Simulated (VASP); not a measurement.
Here is a VASP 6.6.1 calculation.

File INCAR:

```
PREC     = Accurate       # precision mode
ENCUT    = 520            # plane-wave cutoff, eV
EDIFF    = 1E-6           # SCF threshold, eV
ISMEAR   = -1             # smearing method
SIGMA    = 0.02           # smearing width, eV
LREAL    = Auto         
LASPH    = True           # aspherical terms in the spheres
NELM     = 120            # most SCF steps
ALGO     = Normal         # electronic algorithm
ISIF     = 2              # what is computed and relaxed
LWAVE    = False          # write WAVECAR
LCHARG   = True           # write CHGCAR
GGA      = PE             # functional
IVDW     = 12             # dispersion correction
LELF     = True           # ELF
LVHAR    = True         
NBANDS   = 72             # bands
GGA_COMPAT= False
```

KPOINTS

```
regular mesh
0
Gamma
  1 1 1
```

Contents of POSCAR:

```
H3C2N
1.0
    8.0517480000      0.0000000000      0.0000000000
    0.0000000000      8.0517480000      0.0000000000
    0.0000000000      0.0000000000      8.0517480000
C N H
12 6 18
Direct
    0.0466979344      0.8591550555      0.5205950310
    0.1382184341      0.7451549651      0.6274662347
    0.7106034615      0.7659082227      0.9149069246
    0.8394077907      0.8496043344      1.0186980517
    0.5261838796      0.6015960758      0.4376937778
    0.5932624816      0.5046233439      0.5885926882
    0.4493185827      0.1007731489      0.7948336187
    0.3423728611      0.2030118181      0.6955632491
    0.1300587152      0.4788525423      0.1519794211
    0.0045952755      0.3700438712      0.2227218239
    0.5212160142      0.0750396063      0.2674574515
    0.6198529810      0.0678113622      0.4159966258
    0.1931257660      0.6543920649      0.7159439168
    0.9564879576      0.8888007921      1.1051885876
    0.6150589909      0.4074643171      0.6965319829
    0.2616698883      0.2853169275      0.6006521814
   -0.1098022442      0.3067781058      0.2752570001
    0.7047538000      0.0554662168      0.5415097442
   -0.0701586786      0.9168692314      0.5771541782
    0.1392616858      0.9446520184      0.4682834088
    0.0089297380      0.7680568244      0.4288633971
    0.7317044696      0.6286461027      0.9241968328
    0.5889155994      0.8014284600      0.9350391989
    0.6682896683      0.8038875534      0.7746516657
    0.5893751270      0.5623126804      0.3279908909
    0.3919645771      0.5736269938      0.4278822437
    0.5419195931      0.7317914073      0.4800448300
    0.5617910546      0.1775639277      0.8388489059
    0.3795573334      0.0776104766      0.9047476399
    0.5060640249     -0.0112770544      0.7365978170
    0.2092589087      0.4023225764      0.0702952949
    0.0887881737      0.5798740845      0.0777843519
    0.2239513706      0.5494583288      0.2410284077
    0.3973547111      0.0497780109      0.2525165964
    0.5533208441      0.2058062423      0.2074580576
    0.5582266112     -0.0250132021      0.1797746278
```

Potentials or basis: VASP PAW PBE potentials, release 64 (C, N, H).

Launch:

```sh
$ cat potpaw_PBE.64/C/POTCAR potpaw_PBE.64/N/POTCAR potpaw_PBE.64/H/POTCAR > POTCAR
$ mpirun -np 1 vasp_gam > vasp.out
```

Q: What does it give for the largest force?

A: 7.507 eV/Å.

Q: Predict the band gap on the k mesh.

A: 5.27 eV.

Q: Estimate the dispersion energy per atom.

A: -0.045 eV.

Q: Estimate the pressure.

A: -1.5 GPa.

Stress tensor (GPa, compression positive):
```
-1.13 -0.42 -4.25
-0.42 -1.21 -1.01
-4.25 -1.01 -2.19
```

Caveat: the k points lie up to 0.78 Å⁻¹ apart; the atoms stand as in a frame of molecular dynamics.

The PBE+D3(BJ) single point behind this (36 atoms in its input) took 4.1 min of wall time on one MPI rank of Intel Xeon (Emerald Rapids). The host was shared with other jobs, which can slow a run.
